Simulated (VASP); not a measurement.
Crystal: Sb2S3.

```xyz
20
Lattice="11.8001 0.0000 0.0000 0.0000 3.8447 0.0000 0.0000 0.0000 11.3671" Properties=species:S:1:pos:R:3 pbc="T T T"
Sb   10.1168    2.8835    5.2924
Sb    1.6833    0.9612    6.0748
Sb    7.5833    0.9612   10.9759
Sb    4.2168    2.8835    0.3912
Sb   11.4100    0.9612    1.9675
Sb    0.3901    2.8835    9.3997
Sb    6.2901    2.8835    7.6510
Sb    5.5100    0.9612    3.7161
S    10.3360    2.8835    0.6987
S     1.4641    0.9612   10.6684
S     7.3641    0.9612    6.3823
S     4.4360    2.8835    4.9848
S     0.5728    2.8835    4.3108
S    11.2273    0.9612    7.0564
S     5.3273    0.9612    9.9944
S     6.4729    2.8835    1.3728
S     3.5430    0.9612    2.1432
S     8.2571    2.8835    9.2239
S     2.3571    2.8835    7.8268
S     9.4430    0.9612    3.5403
```

- Program: VASP 6.6.1
- Task: relaxation of cell and atoms
- Functional: PBE
- Potentials or basis: VASP PAW PBE potentials, release 64 (Sb, S)
- Cutoff: 500 eV
- k mesh: 2 × 6 × 2
- Occupations: gaussian, width 0.02 eV
- Spin: no spin polarisation

At the start: pressure 1.3 GPa; volume 25.79 Å³/atom.

Q: Where does the relaxation end?

A: Over 15 steps the energy falls by 3.3 meV/atom and the volume is 26.26 Å³/atom (+1.8 %); space group Pnma (No. 62, to 0.1 Å) before and after.

Step by step:
| step | energy change (eV) | largest force (eV/Å) | pressure (GPa) | volume (Å³) |
| --- | --- | --- | --- | --- |
| 1 | 0.0000 | 0.2624 | 1.27 | 515.71 |
| 2 | -0.0120 | 0.2262 | -1.07 | 531.05 |
| 3 | -0.0446 | 0.0671 | -0.03 | 523.86 |
| 4 | -0.0477 | 0.0691 | -0.02 | 523.82 |
| 5 | -0.0529 | 0.0740 | 0.01 | 523.70 |
| 6 | -0.0533 | 0.0947 | 0.02 | 523.65 |
| 7 | -0.0558 | 0.0779 | 0.01 | 523.79 |
| 8 | -0.0595 | 0.0844 | -0.01 | 524.23 |
| 9 | -0.0619 | 0.0399 | 0.02 | 524.27 |
| 10 | -0.0626 | 0.0441 | 0.05 | 524.31 |
| 11 | -0.0638 | 0.0266 | -0.05 | 525.16 |
| 12 | -0.0640 | 0.0337 | -0.12 | 525.66 |
| 13 | -0.0649 | 0.0276 | -0.08 | 525.48 |
| 14 | -0.0661 | 0.0232 | 0.03 | 524.94 |
| 15 | -0.0665 | 0.0178 | 0.02 | 525.11 |

Final structure:
```cif
data_structure
_symmetry_space_group_name_H-M 'P 1'
_symmetry_Int_Tables_number 1
_cell_length_a 12.0781
_cell_length_b 3.8685
_cell_length_c 11.2385
_cell_angle_alpha 90.000
_cell_angle_beta 90.000
_cell_angle_gamma 90.000
_cell_volume 525.11
loop_
_atom_site_label
_atom_site_type_symbol
_atom_site_fract_x
_atom_site_fract_y
_atom_site_fract_z
_atom_site_occupancy
Sb1 Sb 0.85824 0.75000 0.46673 1
Sb2 Sb 0.14176 0.25000 0.53327 1
Sb3 Sb 0.64176 0.25000 0.96673 1
Sb4 Sb 0.35824 0.75000 0.03327 1
Sb5 Sb 0.96659 0.25000 0.17252 1
Sb6 Sb 0.03341 0.75000 0.82748 1
Sb7 Sb 0.53341 0.75000 0.67252 1
Sb8 Sb 0.46659 0.25000 0.32748 1
S1 S 0.87612 0.75000 0.05790 1
S2 S 0.12388 0.25000 0.94210 1
S3 S 0.62388 0.25000 0.55790 1
S4 S 0.37612 0.75000 0.44210 1
S5 S 0.04519 0.75000 0.37489 1
S6 S 0.95481 0.25000 0.62511 1
S7 S 0.45481 0.25000 0.87489 1
S8 S 0.54519 0.75000 0.12511 1
S9 S 0.30013 0.25000 0.18771 1
S10 S 0.69987 0.75000 0.81229 1
S11 S 0.19987 0.75000 0.68771 1
S12 S 0.80013 0.25000 0.31229 1
```

Run time: the PBE cell relaxation behind this (20 atoms in its input) took 59 min (wall time) on one MPI rank of Intel Xeon 6975P-C (Granite Rapids). Launch command: `mpirun -np 1 vasp_std > vasp.out`. The host was shared, so the time is rough.
